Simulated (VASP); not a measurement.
A run of VASP 6.6.1 is set up as follows.

The input INCAR:

```
SYSTEM = Be2ZnSe3
ALGO     = Normal         ! electronic algorithm
EDIFF    = 1E-6           ! SCF threshold, eV
ENCUT    = 520            ! plane-wave cutoff, eV
GGA      = PE             ! functional
ISIF     = 2              ! what is computed and relaxed
ISMEAR   = 0              ! smearing method
LASPH    = .True.         ! aspherical terms in the spheres
LCHARG   = .False.        ! write CHGCAR
LREAL    = .False.        ! projectors in reciprocal space
LWAVE    = .False.        ! write WAVECAR
NBANDS   = 46             ! bands
NELM     = 80             ! most SCF steps
PREC     = Accurate       ! precision mode
SIGMA    = 0.1            ! smearing width, eV
```

File KPOINTS:

```
k-points
0
Gamma
  4 2 4
  0 0 0
```

The input POSCAR:

```
Be2ZnSe3
1.0
    3.7743690812      0.0000000000      0.0000000000
    0.0000000000     -7.5487381625      0.0000000000
   -1.8871845406      1.8871845406     -8.1287059405
Be Zn Se
4 2 6
Direct
    0.1720010040      0.5860005020      0.3440020081
    0.1720010040      0.0860005020      0.3440020081
    0.8279989960      0.9139994980      0.6559979919
    0.8279989960      0.4139994980      0.6559979919
    0.5000000000      0.7500000000      0.0000000000
    0.5000000000      0.2500000000      0.0000000000
    0.0954527949      0.7977263974      0.1909055898
    0.0954527949      0.2977263974      0.1909055898
    0.4045472051      0.9522736026      0.8090944102
    0.4045472051      0.4522736026      0.8090944102
    0.7500000000      0.6250000000      0.5000000000
    0.7500000000      0.1250000000      0.5000000000
```

Potentials or basis: VASP PAW PBE potentials, release 64 (Be, Zn, Se).

Run with:

```console
$ cat potpaw_PBE.64/Be/POTCAR potpaw_PBE.64/Zn/POTCAR potpaw_PBE.64/Se/POTCAR > POTCAR
$ mpirun -np 1 vasp_std > vasp.out
```

(1) What does it give for the pressure?

(2) What does it give for the band gap on the k mesh?

(3) Estimate the largest force.

## Answers

(1) 0.3 GPa.

(2) 2.64 eV.

(3) 0.044 eV/Å.

Caveat: the k points lie up to 0.43 Å⁻¹ apart.

Run time: the PBE single point behind this (12 atoms in its input) needed 1.8 min of wall time on one MPI rank of AMD EPYC 9R45 (Zen 5). The host was shared, so the time is rough.
